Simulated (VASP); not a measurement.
**La2SnO5: single point with PBE**

The system is La2SnO5.

```
La Sn O
1.0
     0.00000    4.72033    4.72033
     4.72033    0.00000    4.72033
     4.72033    4.72033    0.00000
La Sn O
2 1 5
Direct
  0.75000 0.75000 0.75000
  0.25000 0.25000 0.25000
  0.50000 0.50000 0.50000
  0.61672 0.61672 0.61672
  0.61672 0.61672 0.14984
  0.61672 0.14984 0.61672
  0.14984 0.61672 0.61672
  0.00000 0.00000 0.00000
```

The cell was generated, and may not be a known phase.

* Program: VASP 6.6.1
* Task: single point
* Functional: PBE
* Potentials or basis: VASP PAW PBE potentials, release 64 (La, Sn_d, O)
* Cutoff: 600 eV
* k mesh: 3 × 3 × 3
* Occupations: gaussian, width 0.15 eV
* Spin: no spin polarisation

* Pressure: 0.6 GPa
* Largest force: 0.105 eV/Å
* Band gap on the k mesh: 0.36 eV (least direct gap 0.39 eV)

Forces in eV/Å, atoms in the order of the input:
```
La   0.000  0.000  0.000
La   0.000  0.000  0.000
Sn   0.000  0.000  0.000
O    0.061  0.061  0.061
O   -0.061 -0.061  0.061
O   -0.061  0.061 -0.061
O    0.061 -0.061 -0.061
O    0.000  0.000  0.000
```

Levels at points of the mesh, in eV from the valence-band top:
```csv
k point,band 31,band 32,band 33,band 34,band 35,band 36
"(0.00, 0.00, 0.00)",-0.06,-0.06,-0.06,0.36,0.38,0.38
```

Run time: 3.7 min on 1 thread of Intel(R) Xeon(R) Processor (Emerald Rapids) (shared host), peak memory 0.42 GiB.

Caveat: semilocal functionals underestimate gaps, and a narrow one can read as zero; spin-orbit coupling is left out, which moves the levels of the heavy elements; an odd mesh through Γ misses points on the zone boundary, where band edges can lie.
